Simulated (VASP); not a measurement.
# SbAu3S3 in VASP: notebook, part 2 of 2

VASP 6.6.1.

## 4. Single point, PBE

This run uses another cell than the first one, of 24.83 Å³/atom.

INCAR reads:

```
PREC = Accurate
ENCUT = 500
EDIFF = 1E-6
ISMEAR = 0
SIGMA = 0.15
LREAL = False
LASPH = True
NELM = 120
ALGO = Normal
ISIF = 2
LWAVE = False
LCHARG = False
GGA = PE
NBANDS = 37
GGA_COMPAT = False
```

KPOINTS reads:

```
regular mesh
0
Gamma
  2 2 2
```

POSCAR reads:

```
SbAu3S3
1.0
    4.7777749703      0.0000000000      0.0000000000
    0.0000000000      4.7777749703      0.0000000000
    0.0000000000      0.0000000000      7.6133809999
Sb S Au
1 3 3
Direct
    0.0000000000      0.0000000000      0.5000000000
    0.5000000000      0.5000000000      0.0000000000
    0.0000000000      0.0000000000      0.8443235835
    0.0000000000      0.0000000000      0.1556764165
    0.0000000000      0.5000000000      0.0000000000
    0.5000000000      0.0000000000      0.0000000000
    0.5000000000      0.5000000000      0.5000000000
```

Potentials or basis: VASP PAW PBE potentials, release 64 (Sb, S, Au).

Started as:

```
cat potpaw_PBE.64/Sb/POTCAR potpaw_PBE.64/S/POTCAR potpaw_PBE.64/Au/POTCAR > POTCAR
mpirun -np 1 vasp_std > vasp.out
```

OUTCAR:

```text
PREC = Accurate
   ENCUT = 500
   EDIFF = 1E-6
   ISMEAR = 0
   LREAL = False
   LASPH = True
   NELM = 120
   ISIF = 2
   GGA = PE

 ion  position               nearest neighbor table
   1  0.000  0.000  0.500-   3 2.62   4 2.62   7 3.38   7 3.38   7 3.38   7 3.38
   2  0.500  0.500  0.000-   5 2.39   6 2.39   6 2.39   5 2.39
   3  0.000  0.000  0.844-   4 2.37   1 2.62   5 2.67   6 2.67   5 2.67   6 2.67
   4  0.000  0.000  0.156-   3 2.37   1 2.62   5 2.67   6 2.67   5 2.67   6 2.67
   5  0.000  0.500  0.000-   2 2.39   2 2.39   4 2.67   3 2.67   4 2.67   3 2.67   6 3.38   6 3.38
                             6 3.38   6 3.38
   6  0.500  0.000  0.000-   2 2.39   2 2.39   4 2.67   3 2.67   3 2.67   4 2.67   5 3.38   5 3.38
                             5 3.38   5 3.38
   7  0.500  0.500  0.500-   1 3.38   1 3.38   1 3.38   1 3.38

  LATTYP: Found a simple tetragonal cell.
 ALAT       =     4.7777749703
 C/A-ratio  =     1.5934992852

  Lattice vectors:

 A1 = (   4.7777749703,   0.0000000000,   0.0000000000)
 A2 = (   0.0000000000,   4.7777749703,   0.0000000000)
 A3 = (   0.0000000000,   0.0000000000,   7.6133809999)

Analysis of symmetry for initial positions (statically):
[... 173 lines left out ...]
  band No.  band energies     occupation
      1     -10.8615      2.00000
      2      -9.0672      2.00000
      3      -8.0281      2.00000
      4      -5.1071      2.00000
      5      -1.0127      2.00000
      6      -1.0127      2.00000
[... 229 lines left out ...]
     36      10.8240      0.00000
     37      10.8265      0.00000

------------------------ aborting loop because EDIFF is reached ----------------------------------------

  FORCE on cell =-STRESS in cart. coord.  units (eV):
  Direction    XX          YY          ZZ          XY          YZ          ZX
  --------------------------------------------------------------------------------------
  -------------------------------------------------------------------------------------
  Total       -0.2793689     -0.2793689     -0.1580298      0.0000000      0.0000000      0.0000000
  in kB       -2.5754892     -2.5754892     -1.4568695      0.0000000      0.0000000      0.0000000
  external PRESSURE =      -2.2026159 kB  Pullay stress =       0.0000000 kB

 VOLUME and BASIS-vectors are now :
 -----------------------------------------------------------------------------
  energy-cutoff  :      500.00
  volume of cell :      173.79
      direct lattice vectors                 reciprocal lattice vectors
     4.777774970  0.000000000  0.000000000     0.209302449  0.000000000  0.000000000
     0.000000000  4.777774970  0.000000000     0.000000000  0.209302449  0.000000000
     0.000000000  0.000000000  7.613381000     0.000000000  0.000000000  0.131347689

 POSITION                                       TOTAL-FORCE (eV/Angst)
 -----------------------------------------------------------------------------------
      0.00000      0.00000      3.80669         0.000000     -0.000000      0.000000
      2.38889      2.38889      0.00000         0.000000     -0.000000      0.000000
      0.00000      0.00000      6.42816        -0.000000     -0.000000      0.012377
      0.00000      0.00000      1.18522         0.000000      0.000000     -0.012377
      0.00000      2.38889      0.00000         0.000000     -0.000000      0.000000
      2.38889      0.00000      0.00000         0.000000     -0.000000      0.000000
      2.38889      2.38889      3.80669         0.000000     -0.000000      0.000000
 -----------------------------------------------------------------------------------
    total drift:                                0.000000      0.000000     -0.000000

  FREE ENERGIE OF THE ION-ELECTRON SYSTEM (eV)
  ---------------------------------------------------
  free  energy   TOTEN  =       -23.3107442500 eV

  energy  without entropy=      -23.2504478490  energy(sigma->0) =      -23.28059605
```

stdout:

```text
POSCAR found type information on POSCAR SbS Au
 POSCAR found :  3 types and       7 ions
 scaLAPACK will be used
 LDA part: xc-table for (Slater+PW92), standard interpolation
 POSCAR, INCAR and KPOINTS ok, starting setup
 FFT: planning ... GRIDC
 FFT: planning ... GRID_SOFT
 FFT: planning ... GRID
 WAVECAR not read
 entering main loop
```

Wall time 62 s (1 thread of Intel Xeon 8481C, shared host); peak memory 0.26 GiB.

Results:

```
Free energy            : -23.3107 eV
Pressure               : -0.2 GPa
Largest force          : 0.012 eV/Å
Band gap on the k mesh : zero (bands 28 and 29 overlap by 0.60 eV)
```

Forces in eV/Å, atoms in the order of the input:
```
Sb   0.000  0.000  0.000
S    0.000  0.000  0.000
S    0.000  0.000  0.012
S    0.000  0.000 -0.012
Au   0.000  0.000  0.000
Au   0.000  0.000  0.000
Au   0.000  0.000  0.000
```

Stress tensor (GPa, compression positive):
```
-0.26  0.00  0.00
 0.00 -0.26  0.00
 0.00  0.00 -0.15
```

Caveat: the k points lie up to 0.66 Å⁻¹ apart, too coarse for converged energies and pressures of a metal; spin-orbit coupling is left out, which moves the levels of the heavy elements.

## 5. Summary

| cell | k mesh | gap on the mesh (eV) | pressure (GPa) | largest force (eV/Å) |
| --- | --- | --- | --- | --- |
| a = 3.664, b = 3.665, c = 11.155 Å, 7 atoms, atomic positions A | 3 × 3 × 2 | none | -0.2 | 0.02 |
| a = 5.209, b = 5.209, c = 6.485 Å, 7 atoms, atomic positions B | 3 × 3 × 2 | none | -0.2 | 0.05 |
| a = 4.778, b = 4.778, c = 7.613 Å, 7 atoms, atomic positions C | 2 × 2 × 2 | none | -0.2 | 0.01 |

Alike in all rows: task single point; level PBE; potentials or basis VASP PAW PBE potentials, release 64 (Sb, S, Au); no spin polarisation; cutoff (eV) 500; smearing gaussian 0.15 eV.

Caveats: all runs use coarse meshes; spin-orbit coupling is left out, which moves the levels of the heavy elements.

Absolute energies hang on the potentials; compare differences alone.
